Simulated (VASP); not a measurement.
Input of a VASP 6.6.1 run:

Contents of INCAR:

```
SYSTEM = SiS2
PREC = Accurate ; ENCUT = 520
EDIFF = 1E-7 ; ISMEAR = -1
SIGMA = 0.02 ; LREAL = .False.
LASPH = .True. ; NELM = 100
ALGO = Normal ; ISIF = 2
LWAVE = .False. ; LCHARG = .False.
GGA = PE ; NBANDS = 15
```

Contents of KPOINTS:

```
regular mesh
0
Gamma
  10 10 10
  0 0 0
```

File POSCAR:

```
SiS2
1.0
    1.6979603040      0.9803178386      6.0099436710
   -1.6979603040      0.9803178386      6.0099436710
    0.0000000000     -1.9606356771      6.0099436710
Si S
1 2
Direct
   -0.0000132177     -0.0000132177     -0.0000132177
    0.4141211953      0.4141211953      0.4141211953
    0.2525586891      0.2525586891      0.2525586891
```

Potentials or basis: VASP PAW PBE potentials, release 64 (Si, S).

The run is started by

```console
$ cat potpaw_PBE.64/Si/POTCAR potpaw_PBE.64/S/POTCAR > POTCAR
$ mpirun -np 1 vasp_std > vasp.out
```

(1) Predict the band gap on the k mesh.

(2) Estimate the pressure.

(3) Predict the largest force.

## Answers

(1) 0.20 eV, indirect (least direct gap 0.63 eV).

(2) -5.8 GPa.

(3) 0.092 eV/Å.

Caveat: the cell differs from its parent crystal (biaxial xy strain +5.2%).

The PBE single point behind this (3 atoms in its input) took 2.4 min on one MPI rank of Intel Xeon 6975P-C (Granite Rapids). The host was shared with other jobs.
